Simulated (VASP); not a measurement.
## Si4Cl: single point with PBE

Crystal: Si4Cl.

```
Si Cl
1.0
    -2.91327    2.91327    2.91327
     2.91327   -2.91327    2.91327
     2.91327    2.91327   -2.91327
Si Cl
4 1
Direct
  0.00000 0.49993 0.00000
  0.50007 0.50007 0.50007
  0.00000 0.00000 0.49993
  0.49993 0.00000 0.00000
  0.00000 0.00000 0.00000
```

The cell was generated, and may not be a known phase.

| Property | Result |
| --- | --- |
| Program | VASP 6.6.1 |
| Task | single point |
| Functional | PBE |
| Potentials or basis | VASP PAW PBE potentials, release 64 (Si, Cl) |
| Cutoff | 500 eV |
| k mesh | 4 × 4 × 4 |
| Occupations | gaussian, width 0.1 eV |
| Spin | no spin polarisation |
| Dipole correction | no |
| Further INCAR settings | ALGO = Normal; EDIFF = 1e-06; NBANDS = 20 |

```json
{"Pressure": "0.3 GPa", "Band gap on the k mesh": "zero (an odd number of electrons rules out a gap without spin polarisation)"}
```

Levels at points of the mesh, in eV from the Fermi level:
| k point | band 8 | band 9 | band 10 | band 11 | band 12 | band 13 | band 14 | band 15 |
| --- | --- | --- | --- | --- | --- | --- | --- | --- |
| (0.00, 0.00, 0.00) | -5.42 | -2.25 | -2.25 | -2.25 | 1.75 | 1.75 | 1.75 | 1.77 |
| (0.50, 0.00, 0.00) | -2.49 | -2.25 | -1.90 | -0.69 | 0.10 | 0.35 | 0.55 | 1.68 |
| (0.50, 0.50, 0.50) | -3.42 | -3.42 | -1.63 | -1.15 | -1.15 | -1.15 | -1.03 | 5.20 |

It took 38 s on 1 thread of Intel(R) Xeon(R) Processor (Emerald Rapids) (shared host), peak memory 0.23 GiB.

Caveat: the k points lie up to 0.38 Å⁻¹ apart, too coarse for converged energies and pressures of a metal; an odd number of electrons without spin polarisation forces a metal; a magnetic or distorted state may lie lower.
